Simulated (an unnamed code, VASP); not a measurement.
## Nb: VASP beside the unnamed code

```
Nb
1.0
     3.73240    0.00000    0.00000
    -1.86620    3.23235    0.00000
     0.00000    0.00000    6.15846
Nb
4
Direct
  0.33333 0.66667 0.43750
  0.66667 0.33333 0.93750
  0.66667 0.33333 0.56250
  0.33333 0.66667 0.06250
```

Alike in both runs: task single point; functional PBEsol; k mesh 6 × 6 × 4; occupations gaussian, width 0.1 eV; no spin polarisation.

```csv
,VASP,unnamed code
version,VASP 6.6.1,unnamed code
potentials or method,"VASP PAW PBE potentials, release 64 (Nb_sv)","scalar-relativistic, plane waves, PAW"
plane-wave cutoff (eV),520,420
valence electrons in the cell,52,52
```

```tsv
	VASP	unnamed code	unnamed code less VASP
gap on the k mesh at the Fermi level (eV)	none	none	-
rms of the force components (eV/Å)	0.510	0.511	+0.0017
```

VASP's potentials were made for PBE, not for PBEsol. Atom by atom the forces differ by 0.002 eV/Å (rms over components). A gap of «none» marks a metal or a gap that the smearing closes. With one functional, cell and mesh, what is left measures potentials, basis and numerics.
